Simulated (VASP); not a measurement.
Set up this calculation in VASP 6.6.1, as the native input.

- Task: single point
- Functional: PBE
- Potentials or basis: VASP PAW PBE potentials, release 64 (Si)
- Cutoff: 520 eV
- k mesh: 15 × 15 × 1
- Occupations: gaussian, width 0.1 eV
- Spin: no spin polarisation
- Dipole correction: yes
- Further INCAR settings: ALGO = Normal; EDIFF = 1e-06; NBANDS = 11

The structure of Si lies in POSCAR:

```
Si
1.0
    3.8130000000      0.0000000000      0.0000000000
   -1.9065000000      3.3021548646      0.0000000000
    0.0000000000      0.0000000000     28.0000000000
Si
2
Direct
    0.3333333333      0.6666666667      0.5127500000
    0.6666666667      0.3333333333      0.4872500000
```

The input as run:

INCAR

```
PREC = Accurate
ENCUT = 520
EDIFF = 1E-6
ISMEAR = 0
SIGMA = 0.1
LREAL = False
LASPH = True
NELM = 60
ALGO = Normal
ISIF = 2
LWAVE = False
LCHARG = False
LDIPOL = True
IDIPOL = 3
DIPOL = 0.5 0.5 0.500
GGA = PE
NBANDS = 11
```

KPOINTS

```
Automatic mesh
0
Gamma
  15 15 1
```

Potentials or basis: VASP PAW PBE potentials, release 64 (Si).

Command:

```console
$ cat potpaw_PBE.64/Si/POTCAR > POTCAR
$ mpirun -np 1 vasp_std > vasp.out
```

Results of the run:

```
Largest force          : 0.727 eV/Å
Band gap on the k mesh : zero (filled and empty bands touch)
```

It took 69 s on 1 thread of AMD EPYC 9R45 96-Core Processor (Zen 5), with other jobs on the host, peak memory 0.4 GiB.
